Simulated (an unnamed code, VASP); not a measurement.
**MgCd3S4: VASP beside the unnamed code**

The input INCAR:

```
PREC = Accurate
ENCUT = 520
EDIFF = 1E-6
ISMEAR = 0
SIGMA = 0.2
LREAL = F
LASPH = T
NELM = 80
ALGO = Normal
ISIF = 2
LWAVE = F
LCHARG = F
GGA = PE
NBANDS = 41
```

Contents of KPOINTS:

```
regular mesh
0
Gamma
  6 6 2
```

Contents of POSCAR:

```
MgCd3S4
1.0
    3.8441903386      0.0000000000      0.0000000000
    0.0000000000      3.8441903386      0.0000000000
    0.0000000000      0.0000000000     10.8938693020
Mg Cd S
1 3 4
Direct
    0.0000000000      1.0000000000      0.0000000000
    0.5000000000      0.5000000000      0.2473737369
    0.0000000000      0.0000000000      0.5000000000
    0.5000000000      0.5000000000      0.7526262631
    0.0000000000      0.0000000000      0.2438174541
    0.5000000000      0.5000000000      0.5000000000
    0.0000000000      0.0000000000      0.7561825459
    0.5000000000      0.5000000000      0.0000000000
```

Input for the unnamed code:

```yaml
crystal:
  lattice:
    - [3.8441903386, 0.0, 0.0]
    - [0.0, 3.8441903386, 0.0]
    - [0.0, 0.0, 10.893869302]
  atoms:
    - { symbol: Mg, position: [0.0, 1.0, 0.0] }
    - { symbol: Cd, position: [0.5, 0.5, 0.2473737369] }
    - { symbol: Cd, position: [0.0, 0.0, 0.5] }
    - { symbol: Cd, position: [0.5, 0.5, 0.7526262631] }
    - { symbol: S, position: [0.0, 0.0, 0.2438174541] }
    - { symbol: S, position: [0.5, 0.5, 0.5] }
    - { symbol: S, position: [0.0, 0.0, 0.7561825459] }
    - { symbol: S, position: [0.5, 0.5, 0.0] }
basis:
  ecutwfc: 420
kpoints:
  mp_grid: { grid: [6, 6, 2] }
hamiltonian:
  xc: pbe
scf:
  occupations: { method: gaussian, width: 0.2 }
  lower_state_search: "off"
output:
  forces: true
  stress: true
  eigenvalues: true
```

Alike in both runs: task single point; functional PBE; k mesh 6 × 6 × 2; occupations gaussian, width 0.2 eV; no spin polarisation.

|  | VASP | unnamed code |
| --- | --- | --- |
| version | VASP 6.6.1 | unnamed code |
| potentials or method | VASP PAW PBE potentials, release 64 (Mg, Cd, S) | scalar-relativistic, plane waves, PAW |
| plane-wave cutoff (eV) | 520 | 420 |
| valence electrons in the cell | 62 | 94 |

The unnamed code gave:

```
gap on the k mesh at the Fermi level (eV)                     : 0.26
least direct gap on the mesh (eV)                             : 1.17
pressure (GPa)                                                : 0.0
traceless stress, the component that is largest in VASP (GPa) : -0.04
rms of the force components (eV/Å)                            : 0.001
```

What did VASP give for the same quantities?

gap on the k mesh at the Fermi level (eV): 0.25; least direct gap on the mesh (eV): 1.15; pressure (GPa): 0.3; traceless stress, the component that is largest in VASP (GPa): -0.07; rms of the force components (eV/Å): 0.008.

Atom by atom the forces differ by 0.007 eV/Å (rms over components). VASP's potentials hold 62 valence electrons a cell and the unnamed code's 94, so a difference there can come from the potentials and not from the codes.

Run times:

- unnamed code: 16 s of wall time on 1 thread of an AMD EPYC (Zen 3), started by `dft run input.yaml --threads 1 --pin off --max-ram 2560MiB --backend cpu --events-out ev --progress --plain --runs-dir out`.

Each run was timed once on a shared host, so it is rough. A run may also have computed things that aren't shown. The unnamed code was a development build. These times show the scale of the cost.
